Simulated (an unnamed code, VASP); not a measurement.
**AlAs in VASP and in the unnamed code**

```
Al As
1.0
     0.00000    2.81444    2.81444
     2.81444    0.00000    2.81444
     2.81444    2.81444    0.00000
Al As
1 1
Cartesian
  0.0000 0.0000 0.0000
  1.4072 1.4072 1.4072
```

Alike in both runs: functional LDA; k mesh 8 × 8 × 8; occupations fermi-dirac, width 0.02 eV; no spin polarisation.

The unnamed code relaxed the structure, and its values are those at the end. VASP's run is a single point on that final structure, the one shown.

|  | VASP | unnamed code |
| --- | --- | --- |
| version | VASP 6.6.1 | unnamed code |
| potentials or method | VASP PAW LDA potentials, release 64 (Al, As), cutoff 500 eV | PAW plane waves |
| valence electrons in the cell | 8 | 18 |

The unnamed code gave:

```
gap on the k mesh at the Fermi level (eV) : 1.32
pressure (GPa)                            : 0.0
```

Q: What did VASP give for the same quantities?

A: gap on the k mesh at the Fermi level (eV): 1.31; pressure (GPa): 0.4.

LDA's correlation is that of Perdew and Zunger in VASP and of Perdew and Wang (1992) in the unnamed code. VASP's potentials hold 8 valence electrons a cell and the unnamed code's 18, so a difference there can come from the potentials and not from the codes.

How long it took:

- unnamed code: 4.8 s of wall time on 2 threads of an Arm Neoverse V1, started by `dft run input.yaml --threads 2 --pin off --max-ram 5632MiB --backend cpu --events-out ev --progress --plain --runs-dir out`.

Each run was timed once on a shared host, so it is rough. The unnamed code's time covers its whole relaxation, of 4 steps. The unnamed code was a development build.
